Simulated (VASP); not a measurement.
# AlAu (Pm-3m) in VASP: single point with r2SCAN

Aim: the single point of AlAu with r2SCAN.

All numbers are computed with VASP 6.6.1; they aren't measurements. Logs are shortened: lines on timing, memory, paths and dates and some standing lists are left out, and cuts for length are marked.

**1. The cell of the first run**

The structure is cubic, space group Pm-3m (No. 221). The conventional cell has a = 3.219 Å, b = 3.219 Å, c = 3.219 Å, α = 90.00°, β = 90.00°, γ = 90.00°. Au (site symmetry m-3m) has 8 Al at 2.79 Å and 6 Au at 3.22 Å within 3.7 Å. Within 3.7 Å of Al (site symmetry m-3m) lie 8 Au at 2.79 Å and 6 Al at 3.22 Å.

**2. Single point, r2SCAN, non-collinear spin, zero start, spin-orbit coupling**

File POSCAR:

```
AlAu
1.0
    3.2188440000      0.0000000000      0.0000000000
    0.0000000000      3.2188440000      0.0000000000
    0.0000000000      0.0000000000      3.2188440000
Au Al
1 1
Direct
    0.0000000000      0.0000000000      0.0000000000
    0.5000000000      0.5000000000      0.5000000000
```

File INCAR.step1:

```
ALGO = Normal
EDIFF = 1E-5
ENCUT = 550
GGA = PE
GGA_COMPAT = False
ISMEAR = -1
LASPH = True
LCHARG = False
LMAXMIX = 4
LREAL = False
LSORBIT = True
LWAVE = True
MAGMOM = 0 0 0 0 0 0
NBANDS = 26
NELM = 200
PREC = Accurate
SIGMA = 0.1
```

File INCAR.step2:

```
ALGO = Normal
EDIFF = 1E-6
ENCUT = 550
GGA_COMPAT = False
ISIF = 2
ISMEAR = -1
ISTART = 1
LASPH = True
LCHARG = False
LMAXMIX = 4
LMIXTAU = True
LORBIT = 11
LORBMOM = True
LREAL = False
LSORBIT = True
LWAVE = False
MAGMOM = 0 0 0 0 0 0
METAGGA = R2SCAN
NBANDS = 26
NELM = 200
PREC = Accurate
SIGMA = 0.1
```

File KPOINTS:

```
k-points
0
Gamma
  10 10 10
```

Potentials or basis: VASP PAW PBE potentials, release 64 (Au, Al).

The run is started by

```
cat potpaw_PBE.64/Au/POTCAR potpaw_PBE.64/Al/POTCAR > POTCAR
cp INCAR.step1 INCAR
mpirun -np 1 vasp_ncl > vasp.out
cp INCAR.step2 INCAR
mpirun -np 1 vasp_ncl > vasp.out
```

OUTCAR:

```text
EDIFF = 1E-6
   ENCUT = 550
   ISIF = 2
   ISMEAR = -1
   ISTART = 1
   LASPH = True
   LORBIT = 11
   LREAL = False
   LSORBIT = True
   METAGGA = R2SCAN
   NELM = 200
   PREC = Accurate

 ion  position               nearest neighbor table
   1  0.000  0.000  0.000-   2 2.79   2 2.79   2 2.79   2 2.79   2 2.79   2 2.79   2 2.79   2 2.79

   2  0.500  0.500  0.500-   1 2.79   1 2.79   1 2.79   1 2.79   1 2.79   1 2.79   1 2.79   1 2.79

  LATTYP: Found a simple cubic cell.
 ALAT       =     3.2188440000

  Lattice vectors:

 A1 = (   3.2188440000,   0.0000000000,   0.0000000000)
 A2 = (   0.0000000000,   3.2188440000,   0.0000000000)
 A3 = (   0.0000000000,   0.0000000000,   3.2188440000)

Analysis of symmetry for initial positions (statically):
=====================================================================
 Subroutine PRICEL returns:
 Original cell was already a primitive cell.

 Routine SETGRP: Setting up the symmetry group for a
 simple cubic supercell.

 Subroutine GETGRP returns: Found 48 space group operations
 (whereof 48 operations were pure point group operations)
 out of a pool of 48 trial point group operations.

The static configuration has the point symmetry O_h .

Analysis of symmetry for dynamics (positions and initial velocities):
=====================================================================
 Subroutine PRICEL returns:
 Original cell was already a primitive cell.

 Routine SETGRP: Setting up the symmetry group for a
 simple cubic supercell.

 Subroutine GETGRP returns: Found 48 space group operations
 (whereof 48 operations were pure point group operations)
 out of a pool of 48 trial point group operations.

The dynamic configuration has the point symmetry O_h .

Analysis of structural, dynamic, and magnetic symmetry:
=====================================================================
 Subroutine PRICEL returns:
 Original cell was already a primitive cell.

 Routine SETGRP: Setting up the symmetry group for a
 simple cubic supercell.

 Subroutine GETGRP returns: Found 48 space group operations
 (whereof 48 operations were pure point group operations)
 out of a pool of 48 trial point group operations.

The overall configuration has the point symmetry O_h .

 Subroutine INISYM returns: Found 48 space group operations
 (whereof 48 operations are pure point group operations),
 and found     1 'primitive' translations

----------------------------------------------------------------------------------------

                                     Primitive cell

  volume of cell :      33.3503

  direct lattice vectors                    reciprocal lattice vectors
     3.218844000  0.000000000  0.000000000     0.310670539  0.000000000  0.000000000
     0.000000000  3.218844000  0.000000000     0.000000000  0.310670539  0.000000000
     0.000000000  0.000000000  3.218844000     0.000000000  0.000000000  0.310670539

  length of vectors
     3.218844000  3.218844000  3.218844000     0.310670539  0.310670539  0.310670539

  position of ions in fractional coordinates (direct lattice)
     0.000000000  0.000000000  0.000000000
     0.500000000  0.500000000  0.500000000

  ion indices of the primitive-cell ions
   primitive index   ion index
                 1           1
                 2           2

----------------------------------------------------------------------------------------

 KPOINTS: k-points

Automatic generation of k-mesh.
 Grid dimensions read from file:
 generate k-points for:   10   10   10

 Generating k-lattice:

  Cartesian coordinates                     Fractional coordinates (reciprocal lattice)
     0.031067054  0.000000000  0.000000000     0.100000000  0.000000000  0.000000000
     0.000000000  0.031067054  0.000000000     0.000000000  0.100000000  0.000000000
     0.000000000  0.000000000  0.031067054     0.000000000  0.000000000  0.100000000

[... 91 lines left out ...]
   NGX = 13   NGY = 13   NGZ = 13

 number of electron      14.0000000 magnetization       0.0000000      0.0000000      0.0000000

 number of electron      14.0000000 magnetization      -0.0000000     -0.0000000     -0.0000000

 number of electron      14.0000000 magnetization       0.0000000     -0.0000000     -0.0000000

 number of electron      14.0000000 magnetization      -0.0000000      0.0000000      0.0000000

 Free energy of the ion-electron system (eV)
  ---------------------------------------------------
  ext. energy  EPLUGINS =         0.00000000
  ---------------------------------------------------
  free energy    TOTEN  =       -58.09233154 eV

  energy without entropy =      -58.07029370  energy(sigma->0) =      -58.08131262

 E-fermi :   9.6517     XC(G=0): -12.4809

 val. band max:        9.6048221124   @ k =   0.4000   0.4000   0.2000
 cond. band min:       9.6750454001   @ k =   0.3000   0.3000   0.0000
 fundamental gap:      0.0702232877
 Fermi energy:         9.6516710904

 k-point     1 :       0.0000    0.0000    0.0000
  band No.  band energies     occupation
      1      -2.3930      1.00000
      2      -2.3930      1.00000
      3       2.3446      1.00000
      4       2.3446      1.00000
      5       2.3446      1.00000
      6       2.3446      1.00000
[... 685 lines left out ...]
     25      21.1582      0.00000
     26      21.1582      0.00000

 [... further k-points ...]
[... 5 lines left out ...]
  --------------------------------------------------------------------------------------
  -------------------------------------------------------------------------------------
  Total       -1.0826495     -1.0826495     -1.0826495      0.0000000      0.0000000     -0.0000000
  in kB      -52.0114138    -52.0114138    -52.0114138      0.0000000      0.0000000     -0.0000000
  external PRESSURE =     -52.0114138 kB  Pullay stress =       0.0000000 kB

 VOLUME and BASIS-vectors are now :
 -----------------------------------------------------------------------------
  energy-cutoff  :      550.00
  volume of cell :       33.35
      direct lattice vectors                 reciprocal lattice vectors
     3.218844000  0.000000000  0.000000000     0.310670539  0.000000000  0.000000000
     0.000000000  3.218844000  0.000000000     0.000000000  0.310670539  0.000000000
     0.000000000  0.000000000  3.218844000     0.000000000  0.000000000  0.310670539

 POSITION                                       TOTAL-FORCE (eV/Angst)
 -----------------------------------------------------------------------------------
      0.00000      0.00000      0.00000         0.000000      0.000000      0.000000
      1.60942      1.60942      1.60942         0.000000      0.000000      0.000000
 -----------------------------------------------------------------------------------
    total drift:                                0.000000     -0.000000     -0.000000

  FREE ENERGIE OF THE ION-ELECTRON SYSTEM (eV)
  ---------------------------------------------------
  free  energy   TOTEN  =       -58.0923315357 eV

  energy  without entropy=      -58.0702937042  energy(sigma->0) =      -58.08131262

 orbital moment (x)

 # of ion     p       d       tot
 ----------------------------------------
  1         0.000   0.000   0.000
  2        -0.000   0.000  -0.000
 ----------------------------------------
           -0.000   0.000   0.000

 orbital moment (y)

 # of ion     p       d       tot
 ----------------------------------------
  1         0.000  -0.000  -0.000
  2         0.000   0.000   0.000
 ----------------------------------------
            0.000  -0.000  -0.000

 orbital moment (z)

 # of ion     p       d       tot
 ----------------------------------------
  1         0.000  -0.000  -0.000
  2         0.000   0.000   0.000
 ----------------------------------------
            0.000  -0.000  -0.000

 Spin-Orbit-Coupling matrix elements

 Ion:    1  E_soc:     -0.6027056
 l=   1
     0.0000000    -0.0343997    -0.0343997
    -0.0343997     0.0000000    -0.0343997
    -0.0343997    -0.0343997     0.0000000
 l=   2
     0.0000000    -0.0135393     0.0000000    -0.0135393    -0.0525119
    -0.0135393     0.0000000    -0.0393840    -0.0135393    -0.0131280
     0.0000000    -0.0393840     0.0000000    -0.0393840     0.0000000
    -0.0135393    -0.0135393    -0.0393840     0.0000000    -0.0131280
    -0.0525119    -0.0131280     0.0000000    -0.0131280     0.0000000
 l=   3
     0.0000000     0.0000000     0.0000000     0.0000000     0.0000000     0.0000000     0.0000000
     0.0000000     0.0000000     0.0000000     0.0000000     0.0000000     0.0000000     0.0000000
     0.0000000     0.0000000     0.0000000     0.0000000     0.0000000     0.0000000     0.0000000
     0.0000000     0.0000000     0.0000000     0.0000000     0.0000000     0.0000000     0.0000000
     0.0000000     0.0000000     0.0000000     0.0000000     0.0000000     0.0000000     0.0000000
     0.0000000     0.0000000     0.0000000     0.0000000     0.0000000     0.0000000     0.0000000
     0.0000000     0.0000000     0.0000000     0.0000000     0.0000000     0.0000000     0.0000000

 Ion:    2  E_soc:      0.0000333
 l=   1
     0.0000000     0.0000055     0.0000055
     0.0000055     0.0000000     0.0000055
     0.0000055     0.0000055     0.0000000
 l=   2
     0.0000000     0.0000000     0.0000000     0.0000000     0.0000000
     0.0000000     0.0000000     0.0000000     0.0000000     0.0000000
     0.0000000     0.0000000     0.0000000     0.0000000     0.0000000
     0.0000000     0.0000000     0.0000000     0.0000000     0.0000000
     0.0000000     0.0000000     0.0000000     0.0000000     0.0000000
 l=   3
     0.0000000     0.0000000     0.0000000     0.0000000     0.0000000     0.0000000     0.0000000
     0.0000000     0.0000000     0.0000000     0.0000000     0.0000000     0.0000000     0.0000000
     0.0000000     0.0000000     0.0000000     0.0000000     0.0000000     0.0000000     0.0000000
     0.0000000     0.0000000     0.0000000     0.0000000     0.0000000     0.0000000     0.0000000
     0.0000000     0.0000000     0.0000000     0.0000000     0.0000000     0.0000000     0.0000000
     0.0000000     0.0000000     0.0000000     0.0000000     0.0000000     0.0000000     0.0000000
     0.0000000     0.0000000     0.0000000     0.0000000     0.0000000     0.0000000     0.0000000

 total charge

# of ion       s       p       d       tot
------------------------------------------
    1        0.684   0.467   8.639   9.790
    2        0.358   0.323   0.000   0.682
--------------------------------------------------
tot          1.042   0.790   8.639  10.471

 magnetization (x)

# of ion       s       p       d       tot
------------------------------------------
    1        0.000   0.000   0.000   0.000
    2        0.000   0.000   0.000   0.000
--------------------------------------------------
tot          0.000   0.000   0.000   0.000

 magnetization (y)

# of ion       s       p       d       tot
------------------------------------------
    1        0.000  -0.000   0.000  -0.000
    2        0.000   0.000   0.000   0.000
--------------------------------------------------
tot          0.000  -0.000   0.000  -0.000

 magnetization (z)

# of ion       s       p       d       tot
------------------------------------------
    1        0.000   0.000   0.000   0.000
    2        0.000   0.000   0.000   0.000
--------------------------------------------------
tot          0.000   0.000   0.000   0.000
```

Wall time 8.6 min (1 thread of Oxide Virtual Turin-like, shared host); peak memory 0.3 GiB.

What came out:

```
Free energy                                           : -58.0923 eV
Pressure                                              : -5.2 GPa
Net moment                                            : 0.00 μB per cell
Valence electrons inside the program's atomic spheres : Au 9.79; Al 0.68
```

Moments on the atoms (μB; x, y, z):
```
Au  0.00 0.00 0.00
Al  0.00 0.00 0.00
```

Caveat: the cell stands under tension; the PAW data sets were made with another functional, which shifts forces and pressure a little.
